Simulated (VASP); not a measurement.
# TaCl3F (Pm-3m) in VASP: further runs

TaCl3F is run at these levels: PBE; tasks: relaxation of cell and atoms.

Program: VASP 6.6.1. These are calculated values, not measurements. Logs are shortened: lines on timing, memory, paths and dates and some standing lists are left out, and cuts for length are marked.

**1. The cell of the first run**

The structure is cubic, space group Pm-3m (No. 221). Conventional cell: a = 4.936 Å, b = 4.936 Å, c = 4.936 Å, α = 90.00°, β = 90.00°, γ = 90.00°. Ta (site symmetry m-3m) has 12 Cl at 3.49 Å and 8 F at 4.28 Å within 4.6 Å. Within 3.3 Å of Cl (site symmetry 4/mmm) lie 2 F at 2.47 Å. Within 3.3 Å of F (site symmetry m-3m) lie 6 Cl at 2.47 Å.

The cell was generated, and may not be a known phase.

**2. Relaxation of cell and atoms, PBE**

Input file INCAR:

```
SYSTEM = TaCl3F
PREC = Accurate ; ENCUT = 700
EDIFF = 1E-7 ; ISMEAR = 0
SIGMA = 0.15 ; LREAL = .FALSE.
LASPH = .TRUE. ; NELM = 120
ALGO = Normal ; ISIF = 3
LWAVE = .FALSE. ; LCHARG = .FALSE.
GGA = PE ; IBRION = 2
NSW = 36 ; EDIFFG = -0.08
GGA_COMPAT = .FALSE. ; NELMIN = 4
```

Input file KPOINTS:

```
Automatic mesh
0
G
  3 3 3
  0 0 0
```

Input file POSCAR:

```
TaCl3F
1.0
    4.9363725700      0.0000000000      0.0000000000
    0.0000000000      4.9363725700      0.0000000000
    0.0000000000      0.0000000000      4.9363725700
Ta Cl F
1 3 1
Direct
    0.5000000000      0.5000000000      0.5000000000
    0.5000000000      0.0000000000      0.0000000000
    0.0000000000      0.5000000000      0.0000000000
    0.0000000000      0.0000000000      0.5000000000
    0.0000000000      0.0000000000      0.0000000000
```

Potentials or basis: VASP PAW PBE potentials, release 64 (Ta_sv_GW, Cl, F).

On the command line:

```
cat potpaw_PBE.64/Ta_sv_GW/POTCAR potpaw_PBE.64/Cl/POTCAR potpaw_PBE.64/F/POTCAR > POTCAR
mpirun -np 1 vasp_std > vasp.out
```

OUTCAR:

```text
SYSTEM = TaCl3F
   PREC = Accurate
   ENCUT = 700
   EDIFF = 1E-7
   ISMEAR = 0
   LREAL = .FALSE.
   LASPH = .TRUE.
   NELM = 120
   ISIF = 3
   GGA = PE
   IBRION = 2
   NSW = 36
   EDIFFG = -0.08
   NELMIN = 4

 ion  position               nearest neighbor table
   1  0.500  0.500  0.500-
   2  0.500  0.000  0.000-
   3  0.000  0.500  0.000-
   4  0.000  0.000  0.500-
   5  0.000  0.000  0.000-

  LATTYP: Found a simple cubic cell.
 ALAT       =     4.9363725700

  Lattice vectors:

 A1 = (   4.9363725700,   0.0000000000,   0.0000000000)
 A2 = (   0.0000000000,   4.9363725700,   0.0000000000)
 A3 = (   0.0000000000,   0.0000000000,   4.9363725700)

Analysis of symmetry for initial positions (statically):
=====================================================================
 Subroutine PRICEL returns:
 Original cell was already a primitive cell.

 Routine SETGRP: Setting up the symmetry group for a
 simple cubic supercell.

 Subroutine GETGRP returns: Found 48 space group operations
 (whereof 48 operations were pure point group operations)
 out of a pool of 48 trial point group operations.

The static configuration has the point symmetry O_h .

Analysis of symmetry for dynamics (positions and initial velocities):
=====================================================================
 Subroutine PRICEL returns:
 Original cell was already a primitive cell.

 Routine SETGRP: Setting up the symmetry group for a
 simple cubic supercell.

 Subroutine GETGRP returns: Found 48 space group operations
 (whereof 48 operations were pure point group operations)
 out of a pool of 48 trial point group operations.

The dynamic configuration has the point symmetry O_h .

 Subroutine INISYM returns: Found 48 space group operations
 (whereof 48 operations are pure point group operations),
 and found     1 'primitive' translations

----------------------------------------------------------------------------------------

                                     Primitive cell

  volume of cell :     120.2884

  direct lattice vectors                    reciprocal lattice vectors
     4.936372570  0.000000000  0.000000000     0.202577902  0.000000000  0.000000000
     0.000000000  4.936372570  0.000000000     0.000000000  0.202577902  0.000000000
     0.000000000  0.000000000  4.936372570     0.000000000  0.000000000  0.202577902

  length of vectors
     4.936372570  4.936372570  4.936372570     0.202577902  0.202577902  0.202577902
[... 70 lines left out ...]
   IBRION =      2    ionic relax: 0-MD 1-quasi-New 2-CG
   NFREE  =      1    steps in history (QN), initial steepest desc. (CG)
   ISIF   =      3    stress and relaxation
   ISYM   =      2    0-nonsym 1-usesym 2-fastsym
   POTIM  = 0.5000    time-step for ionic-motion
   TEBEG  =    0.0;   TEEND  =   0.0 temperature during run
   PSTRESS=    0.0 pullay stress
   NELECT =      41.0000    total number of electrons
   NUPDOWN=      -1.0000    fix difference up-down
   EMIN   =  10.00;   EMAX   =-10.00  energy-range for DOS
   EFERMI =   0.00;   METHOD = LEGACY
   ISMEAR =     0;   SIGMA  =   0.15  broadening in eV -4-tet -1-fermi 0-gaus
   EFERMI_NEDOS =   21; number of points for ismear=-14 and -15
   IALGO  =     38    algorithm
   IMIX   =      4    mixing-type and parameters
     AMIX     =   0.40;   BMIX     =  1.00
     AMIX_MAG =   1.60;   BMIX_MAG =  1.00
  volume/ion in A,a.u.               =      24.06       162.35
  Fermi-wavevector in a.u.,A,eV,Ry     =   1.143567  2.161028 17.792950  1.307745
  Thomas-Fermi vector in A             =   2.280262
   LORBIT       =      0    0 simple, 1 ext, 2 COOP (PROOUT), +10 PAW based schemes
   GGA     = PE    functional components
   LHFCALC =     F    Hartree Fock is set to
   AEXX    =    0.0000 exact exchange contribution
   IVDW    =     0    specifies the selected vdW correction
   LEPSILON=     F    determine dielectric tensor
   LRPA    =     F    only Hartree local field effects (RPA)
 conjugate gradient relaxation of ions
 non-spin polarized calculation
 Gauss-broadening in eV      SIGMA  =   0.15
  energy-cutoff  :      700.00
  volume of cell :      120.29
 maximum number of plane-waves:      5061
 NGX is ok and might be reduce to    42
   NGX = 21   NGY = 21   NGZ = 21

--------------------------------------- Ionic step        1  -------------------------------------------

 number of electron      40.9999994 magnetization

 Free energy of the ion-electron system (eV)
  ---------------------------------------------------
  ext. energy  EPLUGINS =         0.00000000
  ---------------------------------------------------
  free energy    TOTEN  =       -16.33828999 eV

  energy without entropy =      -16.15173221  energy(sigma->0) =      -16.24501110

------------------------ aborting loop because EDIFF is reached ----------------------------------------

  FORCE on cell =-STRESS in cart. coord.  units (eV):
  Direction    XX          YY          ZZ          XY          YZ          ZX
  --------------------------------------------------------------------------------------
  -------------------------------------------------------------------------------------
  Total       -6.4256425     -6.4256425     -6.4256425     -0.0000000     -0.0000000      0.0000000
  in kB      -85.5861226    -85.5861226    -85.5861226     -0.0000000     -0.0000000      0.0000000
  external PRESSURE =     -85.5861226 kB  Pullay stress =       0.0000000 kB
[... 26 lines left out ...]
--------------------------------------- Ionic step        2  -------------------------------------------

 number of electron      40.9999997 magnetization

 E-fermi :   4.5855     XC(G=0):  -9.9973

 val. band max:        4.5455507772   @ k =   0.3333   0.3333   0.0000
 cond. band min:       4.6492650695   @ k =   0.3333   0.3333   0.0000
 fundamental gap:      0.1037142924
 Fermi energy:         4.5854564516

 k-point     1 :       0.0000    0.0000    0.0000
  band No.  band energies     occupation
      1     -65.6098      2.00000
      2     -31.8848      2.00000
      3     -31.8848      2.00000
      4     -31.8848      2.00000
      5     -18.4540      2.00000
      6     -11.0984      2.00000
[... 135 lines left out ...]
--------------------------------------- Ionic step        3  -------------------------------------------

 number of electron      41.0000004 magnetization

 Free energy of the ion-electron system (eV)
  ---------------------------------------------------
  ext. energy  EPLUGINS =         0.00000000
  ---------------------------------------------------
  free energy    TOTEN  =       -17.29906487 eV

  energy without entropy =      -17.16261847  energy(sigma->0) =      -17.23084167

 E-fermi :   5.4607     XC(G=0): -10.3455

 val. band max:        5.4139963862   @ k =   0.3333   0.3333   0.0000
 cond. band min:       5.5225726291   @ k =   0.3333   0.3333   0.0000
 fundamental gap:      0.1085762429
 Fermi energy:         5.4606551014

 k-point     1 :       0.0000    0.0000    0.0000
  band No.  band energies     occupation
      1     -64.6696      2.00000
      2     -30.9513      2.00000
      3     -30.9513      2.00000
      4     -30.9513      2.00000
      5     -18.1549      2.00000
      6     -10.5886      2.00000
[... 129 lines left out ...]
  FREE ENERGIE OF THE ION-ELECTRON SYSTEM (eV)
  ---------------------------------------------------
  free  energy   TOTEN  =       -17.2990648715 eV

  energy  without entropy=      -17.1626184653  energy(sigma->0) =      -17.23084167

 reached required accuracy - stopping structural energy minimisation
```

CONTCAR:

```text
TaCl3F
   1.00000000000000
     4.5241159502355925   -0.0000000000000000    0.0000000000000000
    -0.0000000000000000    4.5241159502355925    0.0000000000000000
    -0.0000000000000000   -0.0000000000000000    4.5241159502355925
  Ta              Cl              F
     1     3     1
Direct
     0.5000000000000000    0.5000000000000000    0.5000000000000000
     0.5000000000000000    0.0000000000000000    0.0000000000000000
     0.0000000000000000    0.5000000000000000    0.0000000000000000
     0.0000000000000000    0.0000000000000000    0.5000000000000000
     0.0000000000000000    0.0000000000000000    0.0000000000000000

  0.00000000E+00  0.00000000E+00  0.00000000E+00
  0.00000000E+00  0.00000000E+00  0.00000000E+00
  0.00000000E+00  0.00000000E+00  0.00000000E+00
  0.00000000E+00  0.00000000E+00  0.00000000E+00
  0.00000000E+00  0.00000000E+00  0.00000000E+00
```

Run time: 5.8 min. Hardware: 1 thread of AMD EPYC, shared host; peak memory 0.33 GiB.

What came out:

```
Free energy                           : -17.2991 eV
Relaxed volume                        : 18.52 Å³/atom
Relaxed cell                          : a = 4.524 Å, b = 4.524 Å, c = 4.524 Å, α = 90.00°, β = 90.00°, γ = 90.00°
Space group after relaxing (to 0.1 Å) : Pm-3m (No. 221)
Energy gained by relaxing             : 192.2 meV/atom
Ionic steps                           : 3
Pressure after relaxing               : -0.2 GPa
Band gap on the k mesh                : zero (an odd number of electrons rules out a gap without spin polarisation)
```

Step by step:
```tsv
step	energy change (eV)	largest force (eV/Å)	pressure (GPa)	volume (Å³)
1	0.0000	0.0000	-8.56	120.29
2	-0.8734	0.0000	-3.75	99.27
3	-0.9608	0.0000	-0.22	92.60
```

Final structure:
```
CELL_PARAMETERS angstrom
4.52412 0.00000 0.00000
0.00000 4.52412 0.00000
0.00000 0.00000 4.52412
ATOMIC_POSITIONS crystal
Ta 0.50000 0.50000 0.50000
Cl 0.50000 0.00000 0.00000
Cl 0.00000 0.50000 0.00000
Cl 0.00000 0.00000 0.50000
F 0.00000 0.00000 0.00000
```

Caveat: the k points lie up to 0.46 Å⁻¹ apart in the final cell, too coarse for converged energies and pressures of a metal; the volume moved by over 15 % at a fixed basis, so the end points are rough; the highest band is partly filled, so the run has too few bands; spin-orbit coupling is left out, which moves the levels of the heavy elements; an odd number of electrons without spin polarisation forces a metal; a magnetic or distorted state may lie lower.

**3. Relaxation of cell and atoms, PBE**

This run uses another cell than the first one, of 20.90 Å³/atom.

Input file INCAR:

```
  PREC = Accurate
  ENCUT = 700
  EDIFF = 1E-7
  ISMEAR = 0
  SIGMA = 0.15
  LREAL = False
  LASPH = True
  NELM = 120
  ALGO = Normal
  ISIF = 3
  LWAVE = False
  LCHARG = False
  GGA = PE
  IBRION = 2
  NSW = 36
  EDIFFG = -0.08
  GGA_COMPAT = False
  NELMIN = 4
```

Input file KPOINTS:

```
Automatic mesh
0
Gamma
  3 3 3
```

Input file POSCAR:

```
TaCl3F
1.0
    4.7103737000      0.0000000000      0.0000000000
    0.0000000000      4.7103737000      0.0000000000
    0.0000000000      0.0000000000      4.7103737000
Ta Cl F
1 3 1
Direct
    0.0000000000      0.0000000000      0.0000000000
    0.0000000000      0.5000000000      0.5000000000
    0.5000000000      0.0000000000      0.5000000000
    0.5000000000      0.5000000000      0.0000000000
    0.5000000000      0.5000000000      0.5000000000
```

Potentials or basis: VASP PAW PBE potentials, release 64 (Ta_sv_GW, Cl, F).

On the command line:

```
cat potpaw_PBE.64/Ta_sv_GW/POTCAR potpaw_PBE.64/Cl/POTCAR potpaw_PBE.64/F/POTCAR > POTCAR
mpirun -np 1 vasp_std > vasp.out
```

It took 2 min on 1 thread of AMD EPYC 7R13 (Zen 3), shared host; peak memory 0.25 GiB.

Results (log left out):

| Quantity | Value |
| --- | --- |
| Free energy | -17.2930 eV |
| Relaxed volume | 18.39 Å³/atom |
| Relaxed cell | a = 4.513 Å, b = 4.513 Å, c = 4.513 Å, α = 90.00°, β = 90.00°, γ = 90.00° |
| Space group after relaxing (to 0.1 Å) | Pm-3m (No. 221) |
| Energy gained by relaxing | 46.9 meV/atom |
| Ionic steps | 3 |
| Pressure after relaxing | 0.2 GPa |
| Band gap on the k mesh | zero (an odd number of electrons rules out a gap without spin polarisation) |

The path:
```csv
step,energy change (eV),largest force (eV/Å),pressure (GPa),volume (Å³)
1,0.0000,0.0000,-5.74,104.51
2,-0.2309,0.0000,-0.88,93.59
3,-0.2347,0.0000,0.17,91.93
```

Final structure:
```cif
data_structure
_symmetry_space_group_name_H-M 'P 1'
_symmetry_Int_Tables_number 1
_cell_length_a 4.5132
_cell_length_b 4.5132
_cell_length_c 4.5132
_cell_angle_alpha 90.000
_cell_angle_beta 90.000
_cell_angle_gamma 90.000
_cell_volume 91.93
loop_
_atom_site_label
_atom_site_type_symbol
_atom_site_fract_x
_atom_site_fract_y
_atom_site_fract_z
_atom_site_occupancy
Ta1 Ta 0.00000 0.00000 0.00000 1
Cl1 Cl 0.00000 0.50000 0.50000 1
Cl2 Cl 0.50000 0.00000 0.50000 1
Cl3 Cl 0.50000 0.50000 0.00000 1
F1 F 0.50000 0.50000 0.50000 1
```

Levels at points of the mesh, in eV from the Fermi level:
```
           k point  band 17  band 18  band 19  band 20  band 21  band 22  band 23  band 24
(0.00, 0.00, 0.00)    -3.37    -0.99    -0.75    -0.75    -0.26    -0.26     0.18     0.18
```

Caveat: the k points lie up to 0.46 Å⁻¹ apart in the final cell, too coarse for converged energies and pressures of a metal; the highest band is partly filled, so the run has too few bands; spin-orbit coupling is left out, which moves the levels of the heavy elements; an odd number of electrons without spin polarisation forces a metal; a magnetic or distorted state may lie lower.

The gap in the log of VASP goes by the Fermi energy; the results here count the filled bands.